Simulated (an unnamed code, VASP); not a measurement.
## Al2Ru: VASP beside the unnamed code

Contents of INCAR:

```
PREC = Accurate ; ENCUT = 520
EDIFF = 1E-7 ; ISMEAR = 0
SIGMA = 0.03 ; LREAL = False
LASPH = True ; NELM = 80
ALGO = Normal ; ISIF = 2
LWAVE = False ; LCHARG = True
LELF = True ; LVHAR = True
NBANDS = 29
```

Contents of KPOINTS:

```
Automatic mesh
0
Gamma
  10 10 10
```

File POSCAR:

```
Al2Ru
1.0
    0.0000000000      3.7763974969      4.1516786054
    2.5102707153      0.0000000000      4.1516786054
    2.5102707153      3.7763974969      0.0000000000
Al Ru
4 2
Direct
    0.0788992938      0.4211007062      0.0788992938
    0.4211007062      0.0788992938      0.4211007062
    0.1711007062      0.8288992938      0.1711007062
    0.8288992938      0.1711007062      0.8288992938
    0.7500000000      0.7500000000      0.7500000000
    0.5000000000      0.5000000000      0.5000000000
```

Input for the unnamed code:

```yaml
crystal:
  lattice:
    - [0.0, 3.7763974969, 4.1516786054]
    - [2.5102707153, 0.0, 4.1516786054]
    - [2.5102707153, 3.7763974969, 0.0]
  atoms:
    - { symbol: Al, position: [0.0788992938, 0.4211007062, 0.0788992938] }
    - { symbol: Al, position: [0.4211007062, 0.0788992938, 0.4211007062] }
    - { symbol: Al, position: [0.1711007062, 0.8288992938, 0.1711007062] }
    - { symbol: Al, position: [0.8288992938, 0.1711007062, 0.8288992938] }
    - { symbol: Ru, position: [0.75, 0.75, 0.75] }
    - { symbol: Ru, position: [0.5, 0.5, 0.5] }
basis:
  ecutwfc: 420
kpoints:
  mp_grid: { grid: [10, 10, 10] }
hamiltonian:
  xc: lda
  pseudopotentials: { kind: paw, paw: { folder: soft_1 } }
scf:
  occupations: { method: gaussian, width: 0.03 }
output:
  forces: true
  stress: true
  eigenvalues: true
```

Change from the starting cell: volume 13.119 Å^3 an atom, stretch along a over the lengths across it, relative to the relaxed cell 1.1282.

Alike in both runs: task single point; functional LDA; k mesh 10 × 10 × 10; occupations gaussian, width 0.03 eV; no spin polarisation.

|  | VASP | unnamed code |
| --- | --- | --- |
| version | VASP 6.6.1 | unnamed code |
| potentials or method | VASP PAW LDA potentials, release 64 (Al, Ru_pv) | scalar-relativistic, plane waves, PAW |
| plane-wave cutoff (eV) | 520 | 420 |
| valence electrons in the cell | 40 | 44 |

|  | VASP | unnamed code | unnamed code less VASP |
| --- | --- | --- | --- |
| gap on the k mesh at the Fermi level (eV) | 0.40 | 0.40 | +0.006 |
| least direct gap on the mesh (eV) | 1.16 | 1.16 | 0.000 |
| pressure (GPa) | 6.4 | 5.9 | -0.52 |
| traceless stress, the component that is largest in VASP (GPa) | -22.69 | -22.63 | +0.065 |
| rms of the force components (eV/Å) | 0.204 | 0.211 | +0.0066 |

The unnamed code warns that its potentials were made for another functional, while VASP's fit it. LDA's correlation is that of Perdew and Zunger in VASP and of Perdew and Wang (1992) in the unnamed code. Atom by atom the forces differ by 0.007 eV/Å (rms over components). VASP's potentials hold 40 valence electrons a cell and the unnamed code's 44, so a difference there can come from the potentials and not from the codes.

Run times:

- unnamed code: 11 s of wall time on 4 threads of an Arm Neoverse N1, started by `dft run input.yaml --threads 4 --pin off --max-ram 8192MiB --backend cpu --events-out ev --progress --plain --runs-dir out`.

Each run was timed once on a host shared with other jobs, which can slow it. A time includes anything else that the run computed. The unnamed code was a development build. These times show the scale of the cost.
